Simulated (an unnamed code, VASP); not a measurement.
MnS: VASP beside the unnamed code

The input INCAR:

```
PREC = Accurate ; ENCUT = 600
EDIFF = 1E-7 ; ISMEAR = -1
SIGMA = 0.1 ; LREAL = F
LASPH = T ; NELM = 150
ALGO = Normal ; ISIF = 3
LWAVE = F ; LCHARG = F
ISPIN = 2 ; MAGMOM = 4 0
LORBIT = 11 ; LMAXMIX = 4
LDAU = T ; LDAUTYPE = 2
LDAUL = 2 -1 ; LDAUU = 6 0
LDAUJ = 0 0 ; LDAUPRINT = 1
GGA = RP ; IBRION = 2
NSW = 60 ; EDIFFG = -0.01
```

KPOINTS

```
regular mesh
0
Gamma
  9 9 9
```

The input POSCAR:

```
MnS
1.0
    0.0000000000      2.4734634191      2.4734634191
    2.4734634191      0.0000000000      2.4734634191
    2.4734634191      2.4734634191      0.0000000000
Mn S
1 1
Direct
    0.0000000000      0.0000000000      0.0000000000
    0.7500000000      0.7500000000      0.7500000000
```

Contents of input.yaml:

```yaml
crystal:
  lattice:
    - [0.0, 2.4734634191, 2.4734634191]
    - [2.4734634191, 0.0, 2.4734634191]
    - [2.4734634191, 2.4734634191, 0.0]
  atoms:
    - { symbol: Mn, position: [0.0, 0.0, 0.0], spin: 4.0 }
    - { symbol: S, position: [0.75, 0.75, 0.75] }
hamiltonian:
  xc: rpbe
  pseudopotentials: { kind: paw, source: jth }
  hubbard: { sites: [{ species: Mn, l: d, u_eff: 6.0 }] }
magnetization:
  spin_polarized: true
kpoints:
  mp_grid: { grid: [9, 9, 9] }
scf:
  occupations: { method: fermi_dirac, width: 0.1 }
output:
  forces: true
  stress: true
  write_density: true
  write_potential: true
  elf: true
  volumetric_format: npy
relax:
  f_tol: 0.01
  max_steps: 40
  cell: { stress_tol: 0.05 }
```

Alike in both runs: task relaxation of cell and atoms; functional RPBE; k mesh 9 × 9 × 9; occupations fermi-dirac, width 0.1 eV; collinear spin; Hubbard terms Mn d U = 6.0 eV.

|  | VASP | unnamed code |
| --- | --- | --- |
| version | VASP 6.6.1 | unnamed code |
| potentials or method | VASP PAW PBE potentials, release 64 (Mn_pv, S) | JTH PAW |
| plane-wave cutoff (eV) | 600 | 1290 |
| valence electrons in the cell | 19 | 21 |

The unnamed code gave:

```
gap on the k mesh at the Fermi level, each at its own relaxed structure (eV)  : 1.37
net moment per atom (μB)                                                      : 2.50
size of the moment on the site where the two differ most (μB)                 : 4.53
relaxed volume (Å³/atom)                                                      : 25.12
relaxed length of the cell vector where the two differ most in proportion (Å) : 4.142
```

Question: Which values does VASP return?

Answer: gap on the k mesh at the Fermi level, each at its own relaxed structure (eV): 1.54; net moment per atom (μB): 2.50; size of the moment on the site where the two differ most (μB): 4.69; relaxed volume (Å³/atom): 25.00; relaxed length of the cell vector where the two differ most in proportion (Å): 4.135.

VASP's potentials were made for PBE, not for RPBE. Site moments also hang on the region over which each program counts them. The programs project onto different local orbitals, so the same U acts differently, and such runs can settle in different states. VASP's potentials hold 19 valence electrons a cell and the unnamed code's 21, so a difference there can come from the potentials and not from the codes.

Noted on VASP's run: the volume moved by over 15 %. Noted on the unnamed code's run: the magnetic or orbital state may not be the lowest; the volume moved by over 15 %; odd divisions of the mesh miss points on the zone boundary, where band edges often lie, so the gap on the mesh can be too wide; the plane-wave basis is chosen anew once the cell has moved, so the energies of steps on either side of that aren't comparable.

Time and hardware:

|  | VASP | unnamed code |
| --- | --- | --- |
| wall time | not given | 43 s |
| run on | 1 core | 1 thread |
| processor | Intel Xeon 8259CL | AMD EPYC 9B45 (Zen 5) |
| launch command | `mpirun -np 1 vasp_std > vasp.out` | `dft run input.yaml --threads 1 --pin off --max-ram 2560MiB --backend cpu --events-out ev --progress --plain --runs-dir out` |

Each run was timed once on a host shared with other jobs, which can slow it. The unnamed code's time covers its whole relaxation, of 7 steps. The unnamed code was a development build. These times show the scale of the cost.
